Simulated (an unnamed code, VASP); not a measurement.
# Si: VASP beside the unnamed code

```
Si
1.0
     3.89026    0.00000    0.00000
    -1.94513    3.21564    0.00000
     0.00000    0.00000    6.28869
Si
4
Direct
  0.33333 0.66667 0.06304
  0.66667 0.33333 0.56304
  0.33333 0.66667 0.43696
  0.66667 0.33333 0.93696
```

Change from the starting cell: engineering shear strain xy +0.0000, strain +e along x and -e along y +0.0233.

Alike in both runs: task single point; functional LDA; k mesh 12 × 12 × 6; occupations gaussian, width 0.03 eV; no spin polarisation.

|  | VASP | unnamed code |
| --- | --- | --- |
| version | VASP 6.6.1 | unnamed code |
| potentials or method | VASP PAW LDA potentials, release 64 (Si), cutoff 520 eV | scalar-relativistic, plane waves, PAW |
| valence electrons in the cell | 16 | 16 |

|  | VASP | unnamed code | unnamed code less VASP |
| --- | --- | --- | --- |
| gap on the k mesh at the Fermi level (eV) | none | none | - |
| pressure (GPa) | 0.3 | 0.2 | -0.06 |
| traceless stress, the component that is largest in VASP (GPa) | 4.30 | 4.28 | -0.015 |
| rms of the force components (eV/Å) | 0.246 | 0.246 | -0.0005 |

LDA's correlation is that of Perdew and Zunger in VASP and of Perdew and Wang (1992) in the unnamed code. Atom by atom the forces differ by 0.000 eV/Å (rms over components). A gap of «none» marks a metal or a gap that the smearing closes.

Run times:

|  | VASP | unnamed code |
| --- | --- | --- |
| wall time | not given | 8.3 s |
| run on | 1 core | 2 threads |
| processor | Intel Xeon Platinum 8488C (Sapphire Rapids) | Arm Neoverse N1 |
| launch command | `mpirun -np 1 vasp_std > vasp.out` | `dft run input.yaml --threads 2 --pin off --max-ram 4096MiB --backend cpu --events-out ev --progress --plain --runs-dir out` |

Each run was timed once on a host shared with other jobs, which can slow it. A time includes anything else that the run computed. The unnamed code was a development build. These times show the scale of the cost.
